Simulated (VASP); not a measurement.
# ZnCd5O6 (P4/mmm) in VASP: notebook

Runs on ZnCd5O6. Level: PBE. Tasks: single point.

Program: VASP 6.6.1. These are calculated values, not measurements. Logs are shortened: lines on timing, memory, paths and dates and some standing lists are left out, and cuts for length are marked.

### Step 1. The cell of the first run

Symmetry: P4/mmm, No. 123, tetragonal system. The conventional cell has a = 3.343 Å, b = 3.343 Å, c = 14.024 Å, α = 90.00°, β = 90.00°, γ = 90.00°. Zn (site symmetry 4/mmm) has 6 O at 2.13 to 2.36 Å within 2.8 Å. Cd (site symmetry 4/mmm) has 6 O at 2.36 to 2.40 Å within 3.1 Å. Within 3.1 Å of Cd (site symmetry 4mm) lie 6 O at 2.36 to 2.46 Å. Within 2.9 Å of Cd (site symmetry 4mm) lie 6 O at 2.23 to 2.38 Å. O (site symmetry 4mm) has 6 Cd at 2.36 to 2.40 Å within 3.1 Å. O (site symmetry 4mm) has 1 Zn at 2.13 Å and 5 Cd at 2.37 to 2.46 Å within 2.8 Å. Within 2.9 Å of O (site symmetry 4/mmm) lie 2 Cd at 2.23 Å and 4 Zn at 2.36 Å. O (site symmetry 4/mmm) has 6 Cd at 2.36 to 2.42 Å within 3.1 Å.

### Step 2. Single point, PBE

Input file INCAR:

```
SYSTEM = ZnCd5O6
PREC = Accurate ; ENCUT = 520
EDIFF = 1E-7 ; ISMEAR = 0
SIGMA = 0.1 ; LREAL = .False.
LASPH = .True. ; NELM = 80
ALGO = Fast ; ISIF = 2
LWAVE = .False. ; LCHARG = .False.
GGA = PE ; NBANDS = 66
```

Input file KPOINTS:

```
regular mesh
0
Gamma
  6 6 2
  0 0 0
```

Input file POSCAR:

```
ZnCd5O6
1.0
    3.3431669000      0.0000000000      0.0000000000
    0.0000000000      3.3431669000      0.0000000000
    0.0000000000      0.0000000000     14.0239634000
Zn Cd O
1 5 6
Direct
    0.5000000000      0.5000000000      0.5000000000
    0.0000000000      0.0000000000      0.0000000000
    0.5000000000      0.5000000000      0.1723040000
    0.0000000000      0.0000000000      0.3410190000
    0.0000000000      0.0000000000      0.6589810000
    0.5000000000      0.5000000000      0.8276960000
    0.0000000000      0.0000000000      0.1710270000
    0.5000000000      0.5000000000      0.3479440000
    0.0000000000      0.0000000000      0.5000000000
    0.5000000000      0.5000000000      0.6520560000
    0.0000000000      0.0000000000      0.8289730000
    0.5000000000      0.5000000000      0.0000000000
```

Potentials or basis: VASP PAW PBE potentials, release 64 (Zn, Cd, O).

Command:

```console
cat potpaw_PBE.64/Zn/POTCAR potpaw_PBE.64/Cd/POTCAR potpaw_PBE.64/O/POTCAR > POTCAR
mpirun -np 1 vasp_std > vasp.out
```

OUTCAR:

```text
SYSTEM = ZnCd5O6
   PREC = Accurate
   ENCUT = 520
   EDIFF = 1E-7
   ISMEAR = 0
   LREAL = .False.
   LASPH = .True.
   NELM = 80
   ISIF = 2
   GGA = PE

 ion  position               nearest neighbor table
   1  0.500  0.500  0.500-   8 2.13  10 2.13   9 2.36   9 2.36   9 2.36   9 2.36   5 3.25   5 3.25
                             4 3.25   5 3.25   4 3.25   4 3.25   5 3.25   4 3.25
   2  0.000  0.000  0.000-  12 2.36  12 2.36  12 2.36  12 2.36   7 2.40  11 2.40   6 3.38   6 3.38
                             3 3.38   6 3.38   3 3.38   3 3.38   6 3.38   3 3.38
   3  0.500  0.500  0.172-   7 2.36   7 2.36   7 2.36   7 2.36  12 2.42   8 2.46   4 3.34   4 3.34
                             4 3.34   4 3.34   2 3.38   2 3.38   2 3.38   2 3.38
   4  0.000  0.000  0.341-   9 2.23   8 2.37   8 2.37   8 2.37   8 2.37   7 2.38   1 3.25   1 3.25
                             1 3.25   1 3.25   3 3.34   3 3.34   3 3.34   3 3.34
   5  0.000  0.000  0.659-   9 2.23  10 2.37  10 2.37  10 2.37  10 2.37  11 2.38   1 3.25   1 3.25
                             1 3.25   1 3.25   6 3.34   6 3.34   6 3.34   6 3.34
   6  0.500  0.500  0.828-  11 2.36  11 2.36  11 2.36  11 2.36  12 2.42  10 2.46   5 3.34   5 3.34
                             5 3.34   5 3.34   2 3.38   2 3.38   2 3.38   2 3.38
   7  0.000  0.000  0.171-   3 2.36   3 2.36   3 2.36   3 2.36   4 2.38   2 2.40
   8  0.500  0.500  0.348-   1 2.13   4 2.37   4 2.37   4 2.37   4 2.37   3 2.46
   9  0.000  0.000  0.500-   4 2.23   5 2.23   1 2.36   1 2.36   1 2.36   1 2.36
  10  0.500  0.500  0.652-   1 2.13   5 2.37   5 2.37   5 2.37   5 2.37   6 2.46
  11  0.000  0.000  0.829-   6 2.36   6 2.36   6 2.36   6 2.36   5 2.38   2 2.40
  12  0.500  0.500  0.000-   2 2.36   2 2.36   2 2.36   2 2.36   6 2.42   3 2.42

  LATTYP: Found a simple tetragonal cell.
 ALAT       =     3.3431669000
 C/A-ratio  =     4.1948140250

  Lattice vectors:

 A1 = (   3.3431669000,   0.0000000000,   0.0000000000)
 A2 = (   0.0000000000,   3.3431669000,   0.0000000000)
 A3 = (   0.0000000000,   0.0000000000,  14.0239634000)

Analysis of symmetry for initial positions (statically):
=====================================================================
 Subroutine PRICEL returns:
 Original cell was already a primitive cell.

 Routine SETGRP: Setting up the symmetry group for a
 simple tetragonal supercell.

 Subroutine GETGRP returns: Found 16 space group operations
 (whereof 16 operations were pure point group operations)
 out of a pool of 16 trial point group operations.

The static configuration has the point symmetry D_4h.

Analysis of symmetry for dynamics (positions and initial velocities):
=====================================================================
 Subroutine PRICEL returns:
 Original cell was already a primitive cell.
[... 140 lines left out ...]
   IALGO  =     68    algorithm
   IMIX   =      4    mixing-type and parameters
     AMIX     =   0.40;   BMIX     =  1.00
     AMIX_MAG =   1.60;   BMIX_MAG =  1.00
  volume/ion in A,a.u.               =      13.06        88.15
  Fermi-wavevector in a.u.,A,eV,Ry     =   1.445952  2.732453 28.446739  2.090776
  Thomas-Fermi vector in A             =   2.564075
   LORBIT       =      0    0 simple, 1 ext, 2 COOP (PROOUT), +10 PAW based schemes
   GGA     = PE    functional components
   LHFCALC =     F    Hartree Fock is set to
   AEXX    =    0.0000 exact exchange contribution
   IVDW    =     0    specifies the selected vdW correction
   LEPSILON=     F    determine dielectric tensor
   LRPA    =     F    only Hartree local field effects (RPA)
 non-spin polarized calculation
 RMM-DIIS sequential band-by-band and
 Gauss-broadening in eV      SIGMA  =   0.10
  energy-cutoff  :      520.00
  volume of cell :      156.74
 maximum number of plane-waves:      4250
 NGX is ok and might be reduce to    28

 number of electron     108.0000007 magnetization

 Free energy of the ion-electron system (eV)
  ---------------------------------------------------
  ext. energy  EPLUGINS =         0.00000000
  ---------------------------------------------------
  free energy    TOTEN  =       -46.89747781 eV

  energy without entropy =      -46.89438047  energy(sigma->0) =      -46.89592914

 E-fermi :   1.9706     XC(G=0): -11.5062

 val. band max:        1.9341315000   @ k =   0.5000   0.0000   0.5000
 cond. band min:       2.1801390248   @ k =   0.0000   0.0000   0.5000
 fundamental gap:      0.2460075248
 Fermi energy:         1.9705842823

 k-point     1 :       0.0000    0.0000    0.0000
  band No.  band energies     occupation
      1     -15.5476      2.00000
      2     -15.3613      2.00000
      3     -15.2641      2.00000
      4     -15.0339      2.00000
      5     -14.9981      2.00000
      6     -14.5130      2.00000
[... 1369 lines left out ...]
     65      10.5325      0.00000
     66      10.7856      0.00000

------------------------ aborting loop because EDIFF is reached ----------------------------------------

  FORCE on cell =-STRESS in cart. coord.  units (eV):
  Direction    XX          YY          ZZ          XY          YZ          ZX
  --------------------------------------------------------------------------------------
  -------------------------------------------------------------------------------------
  Total        1.1898336      1.1898336      1.2176882      0.0000000      0.0000000     -0.0000000
  in kB       12.1621384     12.1621384     12.4468596      0.0000000      0.0000000     -0.0000000
  external PRESSURE =      12.2570455 kB  Pullay stress =       0.0000000 kB

 VOLUME and BASIS-vectors are now :
 -----------------------------------------------------------------------------
  energy-cutoff  :      520.00
  volume of cell :      156.74
      direct lattice vectors                 reciprocal lattice vectors
     3.343166900  0.000000000  0.000000000     0.299117582  0.000000000  0.000000000
     0.000000000  3.343166900  0.000000000     0.000000000  0.299117582  0.000000000
     0.000000000  0.000000000 14.023963400     0.000000000  0.000000000  0.071306518

 POSITION                                       TOTAL-FORCE (eV/Angst)
 -----------------------------------------------------------------------------------
      1.67158      1.67158      7.01198         0.000000     -0.000000     -0.000000
      0.00000      0.00000      0.00000         0.000000     -0.000000     -0.000000
      1.67158      1.67158      2.41638         0.000000      0.000000      0.007636
      0.00000      0.00000      4.78244         0.000000     -0.000000     -0.050420
      0.00000      0.00000      9.24153         0.000000     -0.000000      0.050420
      1.67158      1.67158     11.60758        -0.000000      0.000000     -0.007636
      0.00000      0.00000      2.39848         0.000000     -0.000000      0.000926
      1.67158      1.67158      4.87955         0.000000     -0.000000     -0.012769
      0.00000      0.00000      7.01198         0.000000     -0.000000     -0.000000
      1.67158      1.67158      9.14441         0.000000     -0.000000      0.012769
      0.00000      0.00000     11.62549         0.000000     -0.000000     -0.000926
      1.67158      1.67158      0.00000         0.000000     -0.000000     -0.000000
 -----------------------------------------------------------------------------------
    total drift:                                0.000000      0.000000      0.000000

  FREE ENERGIE OF THE ION-ELECTRON SYSTEM (eV)
  ---------------------------------------------------
  free  energy   TOTEN  =       -46.8974778093 eV

  energy  without entropy=      -46.8943804731  energy(sigma->0) =      -46.89592914
```

OSZICAR:

```text
N       E                     dE             d eps       ncg     rms          rms(c)
DAV:   1     0.119045915223E+04    0.11905E+04   -0.55907E+04  2656   0.184E+03
DAV:   2     0.842381255388E+02   -0.11062E+04   -0.10548E+04  2728   0.498E+02
DAV:   3    -0.521013847924E+02   -0.13634E+03   -0.13194E+03  2872   0.169E+02
DAV:   4    -0.576038504535E+02   -0.55025E+01   -0.54477E+01  3008   0.361E+01
DAV:   5    -0.576666786682E+02   -0.62828E-01   -0.62741E-01  2918   0.394E+00    0.245E+01
RMM:   6    -0.473545973251E+02    0.10312E+02   -0.42944E+01  2717   0.203E+01    0.223E+01
RMM:   7    -0.470729922375E+02    0.28161E+00   -0.30176E+00  2957   0.770E+00    0.120E+01
RMM:   8    -0.469161524107E+02    0.15684E+00   -0.84936E-01  2913   0.404E+00    0.475E+00
RMM:   9    -0.468996406799E+02    0.16512E-01   -0.15565E-01  3056   0.222E+00    0.118E+00
RMM:  10    -0.468971174559E+02    0.25232E-02   -0.52065E-02  3140   0.746E-01    0.505E-01
RMM:  11    -0.468970853603E+02    0.32096E-04   -0.94402E-03  3123   0.335E-01    0.262E-01
RMM:  12    -0.468974764099E+02   -0.39105E-03   -0.19047E-03  3047   0.181E-01    0.451E-02
RMM:  13    -0.468974987451E+02   -0.22335E-04   -0.53632E-04  3129   0.793E-02    0.327E-02
RMM:  14    -0.468974761513E+02    0.22594E-04   -0.84962E-05  2948   0.339E-02    0.107E-02
RMM:  15    -0.468974780878E+02   -0.19366E-05   -0.15489E-05  3052   0.133E-02    0.336E-03
RMM:  16    -0.468974777291E+02    0.35872E-06   -0.38891E-06  2909   0.666E-03    0.304E-03
RMM:  17    -0.468974778093E+02   -0.80196E-07   -0.62934E-07  2283   0.257E-03
   1 F= -.46897478E+02 E0= -.46895929E+02  d E =-.309734E-02
```

stdout:

```text
POSCAR found type information on POSCAR ZnCdO
 POSCAR found :  3 types and      12 ions
 scaLAPACK will be used
 LDA part: xc-table for (Slater+PW92), standard interpolation
 POSCAR, INCAR and KPOINTS ok, starting setup
 FFT: planning ... GRIDC
 FFT: planning ... GRID_SOFT
 FFT: planning ... GRID
 WAVECAR not read
 entering main loop
```

It took 4.2 min on 1 thread of Oxide Virtual Turin-like, shared host; peak memory 0.33 GiB.

What came out:

| Property | Result |
| --- | --- |
| Free energy | -46.8975 eV |
| Pressure | 1.2 GPa |
| Largest force | 0.050 eV/Å |
| Band gap on the k mesh | zero (bands 54 and 55 overlap by 0.68 eV) |

Forces in eV/Å, atoms in the order of the input:
```
Zn   0.000  0.000  0.000
Cd   0.000  0.000  0.000
Cd   0.000  0.000  0.008
Cd   0.000  0.000 -0.050
Cd   0.000  0.000  0.050
Cd   0.000  0.000 -0.008
O    0.000  0.000  0.001
O    0.000  0.000 -0.013
O    0.000  0.000  0.000
O    0.000  0.000  0.013
O    0.000  0.000 -0.001
O    0.000  0.000  0.000
```

Caveat: semilocal functionals underestimate gaps, and a narrow one can read as zero.

(Part 1 of 2 ends here.)

The gap in the log of VASP goes by the Fermi energy; the results here count the filled bands.